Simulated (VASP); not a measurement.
Set up this calculation in VASP 6.6.1, as the native input.

- Task: single point
- Functional: PBE
- Potentials or basis: VASP PAW PBE potentials, release 64 (Sr_sv, Ge_d, As)
- Cutoff: 520 eV
- k mesh: 12 × 12 × 6
- Occupations: gaussian, width 0.1 eV
- Spin: no spin polarisation
- Dipole correction: no
- Further INCAR settings: ALGO = Normal; EDIFF = 1e-06; NBANDS = 34

The structure of Sr2Ge2As lies in POSCAR:

```
Sr2Ge2As
1.0
    5.0555725490      0.0000000000      0.0000000000
   -2.5277862745      4.3782542581      0.0000000000
    0.0000000000      0.0000000000      7.8247789235
Sr Ge As
2 2 1
Direct
    0.3333333333      0.6666666667      0.7045276741
    0.6666666667      0.3333333333      0.2954723259
    0.0000000000      0.0000000000      0.1477095255
    0.0000000000      0.0000000000      0.8522904745
    0.0000000000      0.0000000000      0.5000000000
```

The cell was generated, and may not be a known phase.

These files were run (other wordings do the same):

INCAR

```
  PREC = Accurate
  ENCUT = 520
  EDIFF = 1E-6
  ISMEAR = 0
  SIGMA = 0.1
  LREAL = F
  LASPH = T
  NELM = 60
  ALGO = Normal
  ISIF = 2
  LWAVE = F
  LCHARG = F
  GGA = PE
  NBANDS = 34
```

KPOINTS

```
Automatic mesh
0
Gamma
  12 12 6
```

Potentials or basis: VASP PAW PBE potentials, release 64 (Sr_sv, Ge_d, As).

Command:

```sh
$ cat potpaw_PBE.64/Sr_sv/POTCAR potpaw_PBE.64/Ge_d/POTCAR potpaw_PBE.64/As/POTCAR > POTCAR
$ mpirun -np 1 vasp_std > vasp.out
```

It gave:

| Property | Result |
| --- | --- |
| Pressure | 0.1 GPa |
| Largest force | 0.006 eV/Å |
| Band gap on the k mesh | zero (an odd number of electrons rules out a gap without spin polarisation) |

Caveat: an odd number of electrons without spin polarisation forces a metal; a magnetic or distorted state may lie lower.

Wall time 15 min on 1 thread of Intel(R) Xeon(R) 6975P-C (Granite Rapids) (shared host), peak memory 0.71 GiB.
